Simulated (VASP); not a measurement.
Wanted: the native input for a VASP 6.6.1 run.

* Task: single point
* Functional: LDA
* Potentials or basis: VASP PAW LDA potentials, release 64 (H, Si, Cl)
* Cutoff: 400 eV
* k mesh: 2 × 2 × 1
* Occupations: fermi-dirac, width 0.002 eV
* Spin: no spin polarisation
* Dipole correction: no
* Further INCAR settings: LREAL = Auto; ALGO = Normal; EDIFF = 1e-06; NBANDS = 82; NELMDL = -8

The structure of Si21H8Cl4 lies in POSCAR:

```
Si21H8Cl4
1.0
    7.6791800000      0.0000000000      0.0000000000
    0.0000000000      7.6791800000      0.0000000000
    0.0000000000      0.0000000000     19.2555000000
H Si Cl
8 21 4
Direct
    0.4093926695      0.0000000000      0.0519332139
    0.0906086327      0.0000000000      0.0519332139
    0.9093939718      0.0000000000      0.0519332139
    0.5906099349      0.0000000000      0.0519332139
    0.4093926695      0.5000013022      0.0519332139
    0.0906086327      0.5000013022      0.0519332139
    0.9093939718      0.5000013022      0.0519332139
    0.5906099349      0.5000013022      0.0519332139
    0.2500006511      0.0000000000      0.0968814105
    0.7500019533      0.0000000000      0.0968814105
    0.2500006511      0.5000013022      0.0968814105
    0.7500019533      0.5000013022      0.0968814105
    0.2477998953      0.2516935402      0.1628106255
    0.7412119523      0.2533082959      0.1648619875
    0.2457554062      0.7465901307      0.1638648698
    0.7454441750      0.7517208869      0.1720599309
   -0.0005339112      0.2452735839      0.2325984784
    0.5004570801      0.2520711847      0.2292435927
   -0.0016668446      0.7625944437      0.2439666589
    0.5000794356      0.7480486198      0.2404871335
   -0.0085686232      0.0161475574      0.3105242658
    0.5020457913      0.0132956904      0.3065825349
   -0.0058600007      0.5000794356      0.3056944769
    0.5044158361      0.4950789017      0.3083794241
    0.2537380293      0.0726900528      0.3698631560
    0.7406129300      0.0640042296      0.3740281997
    0.2490109621      0.3588403970      0.3403131573
    0.7560182207      0.3501675960      0.3402404508
    0.2876348777      0.7026401256      0.5330840539
    0.0648636964      0.8214809394      0.4999454701
    0.2986647012      0.4510507632      0.4915790294
    0.4833198336      0.8438010308      0.4968917971
    0.2859940775      0.6733922111      0.6356729246
```

The input as run:

INCAR

```
ALGO = Normal
EDIFF = 1E-6
ENCUT = 400
GGA_COMPAT = F
ISIF = 2
ISMEAR = -1
LASPH = T
LCHARG = F
LREAL = Auto
LWAVE = F
NBANDS = 82
NELM = 120
NELMDL = -8
PREC = Accurate
SIGMA = 0.002
```

KPOINTS

```
k-points
0
Gamma
  2 2 1
```

Potentials or basis: VASP PAW LDA potentials, release 64 (H, Si, Cl).

Command:

```bash
$ cat potpaw_LDA.64/H/POTCAR potpaw_LDA.64/Si/POTCAR potpaw_LDA.64/Cl/POTCAR > POTCAR
$ mpirun -np 1 vasp_std > vasp.out
```

It gave:

```yaml
Largest_force: 1.489 eV/Å
Band_gap_on_the_k_mesh: 0.39 eV (least direct gap 0.72 eV)
```

Caveat: there is no dipole correction, which matters where the two faces differ.

It took 17 min on 1 thread of Oxide Virtual Turin-like Processor (shared host), peak memory 0.55 GiB.
